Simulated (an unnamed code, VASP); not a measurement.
**Mn2Al2Cu in VASP and in the unnamed code**

```
CELL_PARAMETERS angstrom
3.58564 0.00000 0.00000
-1.79282 3.10526 0.00000
0.00000 0.00000 6.09383
ATOMIC_POSITIONS crystal
Mn 0.00000 0.00000 0.00000
Mn 0.33333 0.66667 0.50000
Al 0.66667 0.33333 0.73684
Al 0.66667 0.33333 0.26316
Cu 0.33333 0.66667 0.00000
```

Alike in both runs: task single point; functional PBE; k mesh 6 × 6 × 4; occupations gaussian, width 0.1 eV; collinear spin.

|  | VASP | unnamed code |
| --- | --- | --- |
| version | VASP 6.6.1 | unnamed code |
| potentials or method | VASP PAW PBE potentials, release 64 (Mn_pv, Al, Cu) | scalar-relativistic, plane waves, PAW |
| plane-wave cutoff (eV) | 520 | 420 |
| valence electrons in the cell | 43 | 55 |

The unnamed code gave:

- gap on the k mesh at the Fermi level (eV): none
- pressure (GPa): 24.0
- traceless stress, the component that is largest in VASP (GPa): -25.78
- rms of the force components (eV/Å): 0.101
- net moment per atom (μB): 1.17
- size of the moment on the site where the two differ most (μB): 2.34

Estimate VASP's values.

gap on the k mesh at the Fermi level (eV): none; pressure (GPa): 24.0; traceless stress, the component that is largest in VASP (GPa): -25.90; rms of the force components (eV/Å): 0.098; net moment per atom (μB): 1.17; size of the moment on the site where the two differ most (μB): 2.63.

Site moments also hang on the region over which each program counts them. Atom by atom the forces differ by 0.004 eV/Å (rms over components). A gap of «none» marks a metal or a gap that the smearing closes. The functional is the same, so the differences come from potentials, cutoffs and numerics. VASP's potentials hold 43 valence electrons a cell and the unnamed code's 55, so a difference there can come from the potentials and not from the codes.

Cost of the runs:

|  | VASP | unnamed code |
| --- | --- | --- |
| wall time | not given | 20 s |
| run on | 1 core | 1 thread |
| processor | Intel Xeon 8259CL | Arm Neoverse V2 |
| launch command | `mpirun -np 1 vasp_std > vasp.out` | `dft run input.yaml --threads 1 --pin off --max-ram 2560MiB --backend cpu --events-out ev --progress --plain --runs-dir out` |

Each run was timed once on a host shared with other jobs, which can slow it. A run may also have computed things that aren't shown. The unnamed code was a development build. These times show the scale of the cost.
